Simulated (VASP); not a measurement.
# SnTe (Fm-3m) in VASP: single point with LDA

Aim: the single point of SnTe with LDA.

All numbers are computed with VASP 6.6.1; they aren't measurements. Logs are shortened: lines on timing, memory, paths and dates and some standing lists are left out, and cuts for length are marked.

### 1 The cell of the first run

It takes space group Fm-3m (No. 225, cubic). Conventional cell: a = 6.302 Å, b = 6.302 Å, c = 6.302 Å, α = 90.00°, β = 90.00°, γ = 90.00°. Within 4.1 Å of Sn (site symmetry m-3m) lie 6 Te at 3.15 Å. Te (site symmetry m-3m) has 6 Sn at 3.15 Å within 4.1 Å.

### 2 Single point, LDA

File INCAR:

```
  ALGO = Normal
  EDIFF = 1E-6
  ENCUT = 500
  GGA_COMPAT = F
  ISIF = 2
  ISMEAR = 0
  LASPH = T
  LCHARG = F
  LREAL = F
  LWAVE = F
  NBANDS = 17
  NELM = 120
  PREC = Accurate
  SIGMA = 0.01
```

File KPOINTS:

```
k-points
0
Gamma
  5 5 5
```

File POSCAR:

```
SnTe
1.0
    0.0000000000      3.1508500000      3.1508500000
    3.1508500000      0.0000000000      3.1508500000
    3.1508500000      3.1508500000      0.0000000000
Sn Te
1 1
Direct
    0.0000000000      0.0000000000      0.0000000000
    0.5000000000      0.5000000000      0.5000000000
```

Potentials or basis: VASP PAW LDA potentials, release 64 (Sn_d, Te).

Run with:

```sh
$ cat potpaw_LDA.64/Sn_d/POTCAR potpaw_LDA.64/Te/POTCAR > POTCAR
$ mpirun -np 1 vasp_std > vasp.out
```

OUTCAR:

```text
EDIFF = 1E-6
   ENCUT = 500
   ISIF = 2
   ISMEAR = 0
   LASPH = T
   LREAL = F
   NELM = 120
   PREC = Accurate

 ion  position               nearest neighbor table
   1  0.000  0.000  0.000-   2 3.15   2 3.15   2 3.15   2 3.15   2 3.15   2 3.15
   2  0.500  0.500  0.500-   1 3.15   1 3.15   1 3.15   1 3.15   1 3.15   1 3.15

  LATTYP: Found a face centered cubic cell.
 ALAT       =     6.3017000000

  Lattice vectors:

 A1 = (   0.0000000000,   3.1508500000,   3.1508500000)
 A2 = (   3.1508500000,   0.0000000000,   3.1508500000)
 A3 = (   3.1508500000,   3.1508500000,   0.0000000000)

Analysis of symmetry for initial positions (statically):
=====================================================================
 Subroutine PRICEL returns:
 Original cell was already a primitive cell.

 Routine SETGRP: Setting up the symmetry group for a
 face centered cubic supercell.

 Subroutine GETGRP returns: Found 48 space group operations
 (whereof 48 operations were pure point group operations)
 out of a pool of 48 trial point group operations.

The static configuration has the point symmetry O_h .

Analysis of symmetry for dynamics (positions and initial velocities):
=====================================================================
 Subroutine PRICEL returns:
 Original cell was already a primitive cell.

 Routine SETGRP: Setting up the symmetry group for a
 face centered cubic supercell.

 Subroutine GETGRP returns: Found 48 space group operations
 (whereof 48 operations were pure point group operations)
 out of a pool of 48 trial point group operations.

The dynamic configuration has the point symmetry O_h .

 Subroutine INISYM returns: Found 48 space group operations
 (whereof 48 operations are pure point group operations),
 and found     1 'primitive' translations

----------------------------------------------------------------------------------------

                                     Primitive cell

  volume of cell :      62.5624

  direct lattice vectors                    reciprocal lattice vectors
     0.000000000  3.150850000  3.150850000    -0.158687338  0.158687338  0.158687338
     3.150850000  0.000000000  3.150850000     0.158687338 -0.158687338  0.158687338
     3.150850000  3.150850000  0.000000000     0.158687338  0.158687338 -0.158687338

  length of vectors
     4.455974803  4.455974803  4.455974803     0.274854533  0.274854533  0.274854533

  position of ions in fractional coordinates (direct lattice)
     0.000000000  0.000000000  0.000000000
     0.500000000  0.500000000  0.500000000

  ion indices of the primitive-cell ions
   primitive index   ion index
                 1           1
                 2           2

----------------------------------------------------------------------------------------

 KPOINTS: k-points

Automatic generation of k-mesh.
 Grid dimensions read from file:
 generate k-points for:    5    5    5

 Generating k-lattice:

  Cartesian coordinates                     Fractional coordinates (reciprocal lattice)
    -0.031737468  0.031737468  0.031737468     0.200000000  0.000000000  0.000000000
     0.031737468 -0.031737468  0.031737468     0.000000000  0.200000000  0.000000000
     0.031737468  0.031737468 -0.031737468     0.000000000  0.000000000  0.200000000

  Length of vectors
     0.054970907  0.054970907  0.054970907

  Shift w.r.t. Gamma in fractional coordinates (k-lattice)
     0.000000000  0.000000000  0.000000000

 Subroutine IBZKPT returns following result:
 ===========================================

 Found     10 irreducible k-points:

 Following reciprocal coordinates:
            Coordinates               Weight
  0.000000  0.000000  0.000000      1.000000
  0.200000  0.000000  0.000000      8.000000
  0.400000  0.000000  0.000000      8.000000
  0.200000  0.200000  0.000000      6.000000
  0.400000  0.200000  0.000000     24.000000
 -0.400000  0.200000  0.000000     24.000000
 -0.200000  0.200000  0.000000     12.000000
  0.400000  0.400000  0.000000      6.000000
 -0.400000  0.400000  0.000000     12.000000
 -0.400000  0.400000  0.200000     24.000000
   k-points           NKPTS =     10   k-points in BZ     NKDIM =     10   number of bands    NBANDS=     17
   number of dos      NEDOS =    301   number of ions     NIONS =      2
   total plane-waves  NPLWV =  32768
   dimension x,y,z NGX =    32 NGY =   32 NGZ =   32
   dimension x,y,z NGXF=    64 NGYF=   64 NGZF=   64
   ions per type =               1   1
   NGX,Y,Z   is equivalent  to a cutoff of  11.94, 11.94, 11.94 a.u.
   NGXF,Y,Z  is equivalent  to a cutoff of  23.88, 23.88, 23.88 a.u.
 SYSTEM =  unknown system
   PREC   = accura    normal or accurate (medium, high low for compatibility)
   ISTART =      0    job   : 0-new  1-cont  2-samecut
   ICHARG =      2    charge: 1-file 2-atom 10-const
   ISPIN  =      1    spin polarized calculation?
   LNONCOLLINEAR =      F non collinear calculations
   LSORBIT =      F    spin-orbit coupling
   LASPH  =      T    aspherical Exc in radial PAW
   ENCUT  =  500.0 eV  36.75 Ry    6.06 a.u.   8.12  8.12  8.12*2*pi/ulx,y,z
   NELM   =    120;   NELMIN=  2; NELMDL= -5     # of ELM steps
   EDIFF  = 0.1E-05   stopping-criterion for ELM
   LREAL  =      F    real-space projection
   EDIFFG = 0.1E-04   stopping-criterion for IOM
   NSW    =      0    number of steps for IOM
   IBRION =     -1    ionic relax: 0-MD 1-quasi-New 2-CG
   NFREE  =      0    steps in history (QN), initial steepest desc. (CG)
   ISIF   =      2    stress and relaxation
   ISYM   =      2    0-nonsym 1-usesym 2-fastsym
   POTIM  = 0.5000    time-step for ionic-motion
   TEBEG  =    0.0;   TEEND  =   0.0 temperature during run
   PSTRESS=    0.0 pullay stress
   NELECT =      20.0000    total number of electrons
   NUPDOWN=      -1.0000    fix difference up-down
   EMIN   =  10.00;   EMAX   =-10.00  energy-range for DOS
   EFERMI =   0.00;   METHOD = LEGACY
   ISMEAR =     0;   SIGMA  =   0.01  broadening in eV -4-tet -1-fermi 0-gaus
   EFERMI_NEDOS =   21; number of points for ismear=-14 and -15
   IALGO  =     38    algorithm
   IMIX   =      4    mixing-type and parameters
     AMIX     =   0.40;   BMIX     =  1.00
     AMIX_MAG =   1.60;   BMIX_MAG =  1.00
  volume/ion in A,a.u.               =      31.28       211.10
  Fermi-wavevector in a.u.,A,eV,Ry     =   1.119387  2.115336 17.048485  1.253028
  Thomas-Fermi vector in A             =   2.256026
   LORBIT       =      0    0 simple, 1 ext, 2 COOP (PROOUT), +10 PAW based schemes
   GGA     = CA    functional components
   LHFCALC =     F    Hartree Fock is set to
   AEXX    =    0.0000 exact exchange contribution
   IVDW    =     0    specifies the selected vdW correction
   LEPSILON=     F    determine dielectric tensor
   LRPA    =     F    only Hartree local field effects (RPA)
 non-spin polarized calculation
 Gauss-broadening in eV      SIGMA  =   0.01
  energy-cutoff  :      500.00
  volume of cell :       62.56
 maximum number of plane-waves:      1639
   NGX = 17   NGY = 17   NGZ = 17

 number of electron      20.0000011 magnetization

 Free energy of the ion-electron system (eV)
  ---------------------------------------------------
  ext. energy  EPLUGINS =         0.00000000
  ---------------------------------------------------
  free energy    TOTEN  =        -8.83069582 eV

  energy without entropy =       -8.83069582  energy(sigma->0) =       -8.83069582

 E-fermi :   6.4186     XC(G=0):  -9.7431

 val. band max:        6.3723927842   @ k =  -0.2000   0.2000   0.0000
 cond. band min:       7.2579123372   @ k =  -0.2000   0.2000   0.0000
 fundamental gap:      0.8855195530
 Fermi energy:         6.4186365577

 k-point     1 :       0.0000    0.0000    0.0000
  band No.  band energies     occupation
      1     -15.0683      2.00000
      2     -15.0683      2.00000
      3     -15.0586      2.00000
      4     -15.0586      2.00000
      5     -15.0586      2.00000
      6      -6.0891      2.00000
[... 9 lines left out ...]
     16      11.5101      0.00000
     17      13.4991      0.00000

 k-point     2 :       0.2000    0.0000    0.0000
  band No.  band energies     occupation
      1     -15.0698      2.00000
      2     -15.0698      2.00000
      3     -15.0580      2.00000
      4     -15.0564      2.00000
      5     -15.0564      2.00000
      6      -5.7604      2.00000
[... 9 lines left out ...]
     16      12.2963      0.00000
     17      15.6820      0.00000

 k-point     3 :       0.4000    0.0000    0.0000
  band No.  band energies     occupation
      1     -15.0729      2.00000
      2     -15.0729      2.00000
      3     -15.0571      2.00000
      4     -15.0524      2.00000
      5     -15.0524      2.00000
      6      -5.0004      2.00000
[... 9 lines left out ...]
     16      14.4054      0.00000
     17      16.6216      0.00000

 k-point     4 :       0.2000    0.2000    0.0000
  band No.  band energies     occupation
      1     -15.0738      2.00000
      2     -15.0666      2.00000
      3     -15.0599      2.00000
      4     -15.0548      2.00000
      5     -15.0548      2.00000
      6      -5.6543      2.00000
[... 9 lines left out ...]
     16      13.4506      0.00000
     17      14.0896      0.00000

 k-point     5 :       0.4000    0.2000    0.0000
  band No.  band energies     occupation
      1     -15.0775      2.00000
      2     -15.0680      2.00000
      3     -15.0590      2.00000
      4     -15.0523      2.00000
      5     -15.0512      2.00000
      6      -5.0319      2.00000
[... 9 lines left out ...]
     16      15.4289      0.00000
     17      16.3043      0.00000

 k-point     6 :      -0.4000    0.2000    0.0000
  band No.  band energies     occupation
      1     -15.0761      2.00000
      2     -15.0713      2.00000
      3     -15.0556      2.00000
      4     -15.0528      2.00000
      5     -15.0511      2.00000
      6      -4.6700      2.00000
[... 9 lines left out ...]
     16      14.3676      0.00000
     17      17.1556      0.00000

 k-point     7 :      -0.2000    0.2000    0.0000
  band No.  band energies     occupation
      1     -15.0722      2.00000
      2     -15.0714      2.00000
      3     -15.0569      2.00000
      4     -15.0545      2.00000
      5     -15.0534      2.00000
      6      -5.2739      2.00000
[... 9 lines left out ...]
     16      14.8246      0.00000
     17      15.2389      0.00000

 k-point     8 :       0.4000    0.4000    0.0000
  band No.  band energies     occupation
      1     -15.0843      2.00000
      2     -15.0639      2.00000
      3     -15.0621      2.00000
      4     -15.0486      2.00000
      5     -15.0486      2.00000
      6      -4.7173      2.00000
[... 9 lines left out ...]
     16      16.3295      0.00000
     17      17.2915      0.00000

 k-point     9 :      -0.4000    0.4000    0.0000
  band No.  band energies     occupation
      1     -15.0831      2.00000
      2     -15.0661      2.00000
      3     -15.0599      2.00000
      4     -15.0493      2.00000
      5     -15.0484      2.00000
      6      -4.4707      2.00000
[... 9 lines left out ...]
     16      15.6565      0.00000
     17      17.5206      0.00000

 k-point    10 :      -0.4000    0.4000    0.2000
  band No.  band energies     occupation
      1     -15.0798      2.00000
      2     -15.0685      2.00000
      3     -15.0573      2.00000
      4     -15.0528      2.00000
      5     -15.0486      2.00000
      6      -4.5582      2.00000
[... 9 lines left out ...]
     16      16.3345      0.00000
     17      16.3940      0.00000

------------------------ aborting loop because EDIFF is reached ----------------------------------------

  FORCE on cell =-STRESS in cart. coord.  units (eV):
  Direction    XX          YY          ZZ          XY          YZ          ZX
  --------------------------------------------------------------------------------------
  -------------------------------------------------------------------------------------
  Total       -0.5994089     -0.5994089     -0.5994089     -0.0000000      0.0000000      0.0000000
  in kB      -15.3504327    -15.3504327    -15.3504327     -0.0000000      0.0000000      0.0000000
  external PRESSURE =     -15.3504327 kB  Pullay stress =       0.0000000 kB

 VOLUME and BASIS-vectors are now :
 -----------------------------------------------------------------------------
  energy-cutoff  :      500.00
  volume of cell :       62.56
      direct lattice vectors                 reciprocal lattice vectors
     0.000000000  3.150850000  3.150850000    -0.158687338  0.158687338  0.158687338
     3.150850000  0.000000000  3.150850000     0.158687338 -0.158687338  0.158687338
     3.150850000  3.150850000  0.000000000     0.158687338  0.158687338 -0.158687338

 POSITION                                       TOTAL-FORCE (eV/Angst)
 -----------------------------------------------------------------------------------
      0.00000      0.00000      0.00000         0.000000     -0.000000     -0.000000
      3.15085      3.15085      3.15085        -0.000000      0.000000      0.000000
 -----------------------------------------------------------------------------------
    total drift:                                0.000000     -0.000000     -0.000000

  FREE ENERGIE OF THE ION-ELECTRON SYSTEM (eV)
  ---------------------------------------------------
  free  energy   TOTEN  =        -8.8306958183 eV

  energy  without entropy=       -8.8306958183  energy(sigma->0) =       -8.83069582
```

Wall time 10 s (1 thread of Intel Xeon 8259CL, shared host); peak memory 0.15 GiB.

What came out:

- Free energy: -8.8307 eV
- Pressure: -1.5 GPa

Levels at points of the mesh, in eV from the Fermi level:
```tsv
k point	band 8	band 9	band 10	band 11	band 12	band 13
(0.00, 0.00, 0.00)	-1.81	-1.81	-1.81	3.60	3.60	3.60
```

Caveat: this odd mesh misses L, where the gap lies, so gap, dielectric constants and Born charges aren't listed; spin-orbit coupling is left out, which moves the levels of the heavy elements.
